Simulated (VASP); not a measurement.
# AlNi (Pm-3m) in VASP: notebook

AlNi is run at these levels: PBEsol; tasks: single point.

All numbers are computed with VASP 6.6.1; they aren't measurements. Logs are shortened: lines on timing, memory, paths and dates and some standing lists are left out, and cuts for length are marked.

## Step 1: The cell of the first run

It takes space group Pm-3m (No. 221, cubic). The conventional cell has a = 2.862 Å, b = 2.862 Å, c = 2.862 Å, α = 90.00°, β = 90.00°, γ = 90.00°. Al (site symmetry m-3m) has 8 Ni at 2.48 Å and 6 Al at 2.86 Å within 3.3 Å. Within 3.3 Å of Ni (site symmetry m-3m) lie 8 Al at 2.48 Å and 6 Ni at 2.86 Å.

## Step 2: Single point, PBEsol

Contents of INCAR:

```
  PREC = Accurate
  ENCUT = 520
  EDIFF = 1E-6
  ISMEAR = 0
  SIGMA = 0.1
  LREAL = False
  LASPH = True
  NELM = 80
  ALGO = Normal
  ISIF = 2
  LWAVE = False
  LCHARG = False
  GGA = PS
  ISYM = 0
  NBANDS = 14
```

Contents of KPOINTS:

```
regular mesh
0
Gamma
  9 9 21
```

Contents of POSCAR:

```
AlNi
1.0
    4.0477133414      0.0000000000      0.0000000000
   -2.0238566707      3.5054225809      0.0000000000
    2.0238566707      1.1684741936      1.6524720519
Al Ni
1 1
Direct
    0.0000000000      0.0000000000      0.0000000000
    0.0000000000      0.5000000000      0.5000000000
```

Potentials or basis: VASP PAW PBE potentials, release 64 (Al, Ni).

Run with:

```bash
> cat potpaw_PBE.64/Al/POTCAR potpaw_PBE.64/Ni/POTCAR > POTCAR
> mpirun -np 1 vasp_std > vasp.out
```

OUTCAR:

```text
PREC = Accurate
   ENCUT = 520
   EDIFF = 1E-6
   ISMEAR = 0
   LREAL = False
   LASPH = True
   NELM = 80
   ISIF = 2
   GGA = PS
   ISYM = 0

 ion  position               nearest neighbor table
   1  0.000  0.000  0.000-   2 2.48   2 2.48   2 2.48   2 2.48   2 2.48   2 2.48   2 2.48
   2  0.000  0.500  0.500-   1 2.48   1 2.48   1 2.48   1 2.48   1 2.48   1 2.48   1 2.48

IMPORTANT INFORMATION: All symmetrisations will be switched off!
NOSYMM: (Re-)initialisation of all symmetry stuff for point group C_1.

----------------------------------------------------------------------------------------

                                     Primitive cell

  volume of cell :      23.4468

  direct lattice vectors                    reciprocal lattice vectors
     4.047713341  0.000000000  0.000000000     0.247053068  0.142636155 -0.403435971
    -2.023856671  3.505422581  0.000000000     0.000000000  0.285272311 -0.201717985
     2.023856671  1.168474194  1.652472052     0.000000000  0.000000000  0.605153956

  length of vectors
     4.047713341  4.047713341  2.862165552     0.494106136  0.349385800  0.605153956

  position of ions in fractional coordinates (direct lattice)
     0.000000000  0.000000000  0.000000000
     0.000000000  0.500000000  0.500000000

  ion indices of the primitive-cell ions
   primitive index   ion index
                 1           1
                 2           2

----------------------------------------------------------------------------------------

 KPOINTS: regular mesh

Automatic generation of k-mesh.
 Grid dimensions read from file:
 generate k-points for:    9    9   21

 Generating k-lattice:

  Cartesian coordinates                     Fractional coordinates (reciprocal lattice)
     0.027450341  0.015848462 -0.044826219     0.111111111  0.000000000  0.000000000
     0.000000000  0.031696923 -0.022413109     0.000000000  0.111111111  0.000000000
     0.000000000  0.000000000  0.028816855     0.000000000  0.000000000  0.047619048

  Length of vectors
     0.054900682  0.038820644  0.028816855

  Shift w.r.t. Gamma in fractional coordinates (k-lattice)
     0.000000000  0.000000000  0.000000000

 -----------------------------------------------------------------------------
|                                                                             |
|           W    W    AA    RRRRR   N    N  II  N    N   GGGG   !!!           |
|           W    W   A  A   R    R  NN   N  II  NN   N  G    G  !!!           |
|           W    W  A    A  R    R  N N  N  II  N N  N  G       !!!           |
|           W WW W  AAAAAA  RRRRR   N  N N  II  N  N N  G  GGG   !            |
|           WW  WW  A    A  R   R   N   NN  II  N   NN  G    G                |
|           W    W  A    A  R    R  N    N  II  N    N   GGGG   !!!           |
|                                                                             |
|     Your reciprocal lattice and k-lattice belong to different lattice       |
|     classes:                                                                |
|                                                                             |
|        The reciprocal lattice is simple cubic,                              |
|        whereas your k-lattice is base-centered monoclinic.                  |
|                                                                             |
|     Results are often still useful ...                                      |
|                                                                             |
 -----------------------------------------------------------------------------

 WARNING: IBZKPT: internal override: KBLOWUP is changed to .FALSE.
      ... skipping the blow-up phase ...

 Subroutine IBZKPT returns following result:
 ===========================================

 Found    851 irreducible k-points:

 Following reciprocal coordinates:
            Coordinates               Weight
  0.000000  0.000000  0.000000      1.000000
  0.111111  0.000000  0.000000      2.000000
  0.222222  0.000000  0.000000      2.000000
  0.333333  0.000000  0.000000      2.000000
  0.444444  0.000000  0.000000      2.000000
  0.000000  0.111111  0.000000      2.000000
[... 16 lines left out ...]
 -0.111111  0.222222 -0.000000      2.000000
  0.000000  0.333333  0.000000      2.000000
 [... further k-points ...]
   k-points           NKPTS =    851   k-points in BZ     NKDIM =    851   number of bands    NBANDS=     14
   number of dos      NEDOS =    301   number of ions     NIONS =      2
   total plane-waves  NPLWV =  21600
   dimension x,y,z NGX =    30 NGY =   30 NGZ =   24
   dimension x,y,z NGXF=    60 NGYF=   60 NGZF=   48
   ions per type =               1   1
   NGX,Y,Z   is equivalent  to a cutoff of  12.32, 12.32, 13.94 a.u.
   NGXF,Y,Z  is equivalent  to a cutoff of  24.64, 24.64, 27.88 a.u.
 SYSTEM =  unknown system
   PREC   = accura    normal or accurate (medium, high low for compatibility)
   ISTART =      0    job   : 0-new  1-cont  2-samecut
   ICHARG =      2    charge: 1-file 2-atom 10-const
   ISPIN  =      1    spin polarized calculation?
   LNONCOLLINEAR =      F non collinear calculations
   LSORBIT =      F    spin-orbit coupling
   LASPH  =      T    aspherical Exc in radial PAW
   ENCUT  =  520.0 eV  38.22 Ry    6.18 a.u.   7.53  7.53  5.32*2*pi/ulx,y,z
   NELM   =     80;   NELMIN=  2; NELMDL= -5     # of ELM steps
   EDIFF  = 0.1E-05   stopping-criterion for ELM
   LREAL  =      F    real-space projection
   EDIFFG = 0.1E-04   stopping-criterion for IOM
   NSW    =      0    number of steps for IOM
   IBRION =     -1    ionic relax: 0-MD 1-quasi-New 2-CG
   NFREE  =      0    steps in history (QN), initial steepest desc. (CG)
   ISIF   =      2    stress and relaxation
   ISYM   =      0    0-nonsym 1-usesym 2-fastsym
   POTIM  = 0.5000    time-step for ionic-motion
   TEBEG  =    0.0;   TEEND  =   0.0 temperature during run
   PSTRESS=    0.0 pullay stress
   NELECT =      13.0000    total number of electrons
   NUPDOWN=      -1.0000    fix difference up-down
   EMIN   =  10.00;   EMAX   =-10.00  energy-range for DOS
   EFERMI =   0.00;   METHOD = LEGACY
   ISMEAR =     0;   SIGMA  =   0.10  broadening in eV -4-tet -1-fermi 0-gaus
   EFERMI_NEDOS =   21; number of points for ismear=-14 and -15
   IALGO  =     38    algorithm
   IMIX   =      4    mixing-type and parameters
     AMIX     =   0.40;   BMIX     =  1.00
     AMIX_MAG =   1.60;   BMIX_MAG =  1.00
  volume/ion in A,a.u.               =      11.72        79.11
  Fermi-wavevector in a.u.,A,eV,Ry     =   1.344914  2.541519 24.610134  1.808794
  Thomas-Fermi vector in A             =   2.472869
   LORBIT       =      0    0 simple, 1 ext, 2 COOP (PROOUT), +10 PAW based schemes
   GGA     = PS    functional components
   LHFCALC =     F    Hartree Fock is set to
   AEXX    =    0.0000 exact exchange contribution
   IVDW    =     0    specifies the selected vdW correction
   LEPSILON=     F    determine dielectric tensor
   LRPA    =     F    only Hartree local field effects (RPA)
 non-spin polarized calculation
 Gauss-broadening in eV      SIGMA  =   0.10
  energy-cutoff  :      520.00
  volume of cell :       23.45
 maximum number of plane-waves:       651
 NGX is ok and might be reduce to    30

 number of electron      13.0000000 magnetization

 Free energy of the ion-electron system (eV)
  ---------------------------------------------------
  ext. energy  EPLUGINS =         0.00000000
  ---------------------------------------------------
  free energy    TOTEN  =       -11.58780807 eV

  energy without entropy =      -11.58349753  energy(sigma->0) =      -11.58565280

 E-fermi :  10.1453     XC(G=0): -12.2619

 val. band max:       10.1437903742   @ k =  -0.3333   0.3333   0.4286
 cond. band min:      10.1469577899   @ k =  -0.2222   0.2222   0.4762
 fundamental gap:      0.0031674157
 Fermi energy:        10.1453368203

 k-point     1 :       0.0000    0.0000    0.0000
  band No.  band energies     occupation
      1      -1.1172      2.00000
      2       6.8248      2.00000
      3       6.8263      2.00000
      4       8.5730      2.00000
      5       8.5754      2.00000
      6       8.5772      2.00000
      7      15.7379      0.00000
      8      15.7389      0.00000
      9      15.7395      0.00000
     10      18.3681      0.00000
     11      18.3681      0.00000
     12      24.2420      0.00000
     13      31.2871      0.00000
     14      31.2883      0.00000

 k-point     2 :       0.1111    0.0000    0.0000
  band No.  band energies     occupation
      1      -0.6582      2.00000
      2       6.8396      2.00000
      3       6.8878      2.00000
      4       8.3659      2.00000
      5       8.4672      2.00000
      6       8.5117      2.00000
      7      13.8118      0.00000
      8      14.4488      0.00000
      9      16.3367      0.00000
     10      19.2100      0.00000
     11      21.0375      0.00000
     12      25.6990      0.00000
     13      27.1659      0.00000
     14      29.3355      0.00000

 k-point     3 :       0.2222    0.0000    0.0000
  band No.  band energies     occupation
      1       0.6790      2.00000
      2       6.8360      2.00000
      3       6.8976      2.00000
      4       7.8848      2.00000
      5       8.2585      2.00000
      6       8.3494      2.00000
      7      11.6576      0.00000
      8      13.0602      0.00000
      9      17.9748      0.00000
     10      19.6249      0.00000
     11      22.3725      0.00000
     12      25.3183      0.00000
     13      26.9041      0.00000
     14      27.3579      0.00000
[... 324 lines left out ...]
 k-point    23 :      -0.1111    0.2222   -0.0000
  band No.  band energies     occupation
      1      -0.6582      2.00000
      2       6.8396      2.00000
      3       6.8876      2.00000
      4       8.3662      2.00000
      5       8.4682      2.00000
      6       8.5107      2.00000
      7      13.8116      0.00000
      8      14.4490      0.00000
      9      16.3367      0.00000
     10      19.2100      0.00000
     11      21.0373      0.00000
     12      25.6991      0.00000
     13      27.1660      0.00000
     14      29.3362      0.00000

 k-point    24 :       0.0000    0.3333    0.0000
  band No.  band energies     occupation
      1       0.9026      2.00000
      2       5.6941      2.00000
      3       7.1864      2.00000
      4       8.0113      2.00000
      5       8.0141      2.00000
      6       8.6434      2.00000
      7      10.0137      1.93734
      8      18.1462      0.00000
      9      18.1475      0.00000
     10      18.4456      0.00000
     11      22.9270      0.00000
     12      24.0305      0.00000
     13      24.0317      0.00000
     14      26.9251      0.00000

 [... further k-points ...]
[... 5 lines left out ...]
  --------------------------------------------------------------------------------------
  -------------------------------------------------------------------------------------
  Total        0.0388145      0.0381343      0.0024062      0.0005781     -0.0084866     -0.0147043
  in kB        2.6522867      2.6058091      0.1644191      0.0395037     -0.5799083     -1.0047813
  external PRESSURE =       1.8075050 kB  Pullay stress =       0.0000000 kB

 VOLUME and BASIS-vectors are now :
 -----------------------------------------------------------------------------
  energy-cutoff  :      520.00
  volume of cell :       23.45
      direct lattice vectors                 reciprocal lattice vectors
     4.047713341  0.000000000  0.000000000     0.247053068  0.142636155 -0.403435971
    -2.023856671  3.505422581  0.000000000     0.000000000  0.285272311 -0.201717985
     2.023856671  1.168474194  1.652472052     0.000000000  0.000000000  0.605153956

 POSITION                                       TOTAL-FORCE (eV/Angst)
 -----------------------------------------------------------------------------------
      0.00000      0.00000      0.00000        -0.000000      0.000000     -0.000000
      0.00000      2.33695      0.82624         0.000000     -0.000000      0.000000
 -----------------------------------------------------------------------------------
    total drift:                                0.000000     -0.000000      0.000000

  FREE ENERGIE OF THE ION-ELECTRON SYSTEM (eV)
  ---------------------------------------------------
  free  energy   TOTEN  =       -11.5878080665 eV

  energy  without entropy=      -11.5834975264  energy(sigma->0) =      -11.58565280
```

Run time: 2.5 min. Hardware: 1 thread of AMD EPYC 9R45 (Zen 5), shared host; peak memory 0.37 GiB.

Results:

```
Free energy            : -11.5878 eV
Pressure               : 0.2 GPa
Band gap on the k mesh : zero (an odd number of electrons rules out a gap without spin polarisation)
```

Levels at points of the mesh, in eV from the Fermi level:
```
           k point  band 4  band 5  band 6  band 7  band 8  band 9  band 10  band 11
(0.00, 0.00, 0.00)   -1.57   -1.57   -1.57    5.59    5.59    5.59     8.22     8.22
```

Caveat: the PAW data sets were made with another functional, which shifts forces and pressure a little.

## Step 3: Single point, PBEsol

Contents of INCAR:

```
PREC = Accurate
ENCUT = 600
EDIFF = 1E-6
ISMEAR = 0
SIGMA = 0.1
LREAL = F
LASPH = T
NELM = 120
ALGO = Normal
ISIF = 2
LWAVE = F
LCHARG = F
GGA = PS
ISYM = 0
NBANDS = 14
GGA_COMPAT = F
```

Contents of KPOINTS:

```
regular mesh
0
Gamma
  12 9 17
```

Contents of POSCAR:

```
AlNi
1.0
    2.8621655649      0.0000000000      0.0000000000
    0.0000000000      4.0477133596      0.0000000000
    0.0000000000      2.0238566798      2.0238566798
Al Ni
1 1
Direct
    0.0000000000      0.0000000000      0.0000000000
    0.5000000000      0.5000000000      0.0000000000
```

Potentials or basis: VASP PAW PBE potentials, release 64 (Al, Ni).

Run with:

```bash
> cat potpaw_PBE.64/Al/POTCAR potpaw_PBE.64/Ni/POTCAR > POTCAR
> mpirun -np 1 vasp_std > vasp.out
```

Run time: 2.8 min. Hardware: 1 thread of Intel Xeon (Emerald Rapids), shared host; peak memory 0.48 GiB.

The run converged. Its results:

- Free energy: -11.5881 eV
- Pressure: 0.1 GPa
- Band gap on the k mesh: zero (an odd number of electrons rules out a gap without spin polarisation)

Levels at points of the mesh, in eV from the Fermi level:
```tsv
k point	band 4	band 5	band 6	band 7	band 8	band 9	band 10	band 11
(0.00, 0.00, 0.00)	-1.59	-1.58	-1.58	5.58	5.58	5.58	8.21	8.21
(0.50, 0.00, 0.00)	-2.31	-2.31	-1.49	-0.66	8.32	10.09	10.09	11.09
```

Caveat: the PAW data sets were made with another functional, which shifts forces and pressure a little. Spin polarisation is off, so any magnetic state and its effect on volume and gap are missing.
